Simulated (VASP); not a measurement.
Set up this calculation in VASP 6.6.1, as the native input.

| Quantity | Value |
| --- | --- |
| Task | single point |
| Functional | PBEsol |
| Potentials or basis | VASP PAW PBE potentials, release 64 (Sn_d, Se) |
| Cutoff | 500 eV |
| k mesh | 6 × 6 × 4 |
| Occupations | gaussian, width 0.1 eV |
| Spin | no spin polarisation |
| Dipole correction | no |
| Further INCAR settings | ALGO = Normal; EDIFF = 1e-06; NBANDS = 20 |

The structure of SnSe2 lies in POSCAR:

```
SnSe2
1.0
    3.7203576297      0.0000000000      0.0000000000
   -1.8601788149      3.2219242185      0.0000000000
    0.0000000000      0.0000000000      5.3776180897
Sn Se
1 2
Direct
    0.0000000000      0.0000000000      0.0000000000
    0.3333333333      0.6666666667      0.2932856350
    0.6666666667      0.3333333333      0.7067143650
```

The input as run:

INCAR

```
ALGO = Normal
EDIFF = 1E-6
ENCUT = 500
GGA = PS
GGA_COMPAT = False
ISIF = 2
ISMEAR = 0
LASPH = True
LCHARG = False
LREAL = False
LWAVE = False
NBANDS = 20
NELM = 120
PREC = Accurate
SIGMA = 0.1
```

KPOINTS

```
k-points
0
Gamma
  6 6 4
```

Potentials or basis: VASP PAW PBE potentials, release 64 (Sn_d, Se).

The run is started by

```console
$ cat potpaw_PBE.64/Sn_d/POTCAR potpaw_PBE.64/Se/POTCAR > POTCAR
$ mpirun -np 1 vasp_std > vasp.out
```

It gave:

```
Pressure               : 10.0 GPa
Largest force          : 0.052 eV/Å
Band gap on the k mesh : zero (bands 13 and 14 overlap by 0.53 eV)
```

Caveat: the cell stands under pressure; semilocal functionals underestimate gaps, and a narrow one can read as zero; the PAW data sets were made with another functional, which shifts forces and pressure a little; spin-orbit coupling is left out, which moves the levels of the heavy elements.

It took 33 s on 1 thread of Intel Xeon 8481C, on a shared host, peak memory 0.19 GiB.
